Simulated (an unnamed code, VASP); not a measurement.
Si2N: VASP beside the unnamed code

```xyz
6
Lattice="4.2149 0.0000 0.0000 0.0000 4.2149 0.0000 0.0000 0.0000 2.5690" Properties=species:S:1:pos:R:3 pbc="T T T"
Si    1.2447    1.2447    0.0000
Si    2.9702    2.9702    0.0000
Si    3.3521    0.8628    1.2845
Si    0.8628    3.3521    1.2845
N     0.0000    0.0000    0.0000
N     2.1075    2.1075    1.2845
```

Alike in both runs: task single point; functional PBE; k mesh 4 × 4 × 8; occupations gaussian, width 0.1 eV; no spin polarisation.

|  | VASP | unnamed code |
| --- | --- | --- |
| version | VASP 6.6.1 | unnamed code |
| potentials or method | VASP PAW PBE potentials, release 64 (Si, N), cutoff 520 eV | scalar-relativistic, plane waves, PAW |
| valence electrons in the cell | 26 | 26 |

The unnamed code gave:

```
gap on the k mesh at the Fermi level (eV) : none
rms of the force components (eV/Å)        : 0.853
```

Q: Estimate VASP's values.

A: gap on the k mesh at the Fermi level (eV): none; rms of the force components (eV/Å): 0.846.

Atom by atom the forces differ by 0.007 eV/Å (rms over components). A gap of «none» marks a metal or a gap that the smearing closes.

The k mesh is coarse, so the values compare programs but aren't converged.

Cost of the runs:

- unnamed code: 1.3 s of wall time on 1 thread of an Intel Xeon Platinum 8488C (Sapphire Rapids), started by `dft run input.yaml --threads 1 --pin off --max-ram 2560MiB --backend cpu --events-out ev --progress --plain --runs-dir out`.

Each time is that of a single run on a host shared with other jobs, which can slow it. A time includes anything else that the run computed. The unnamed code was a development build.
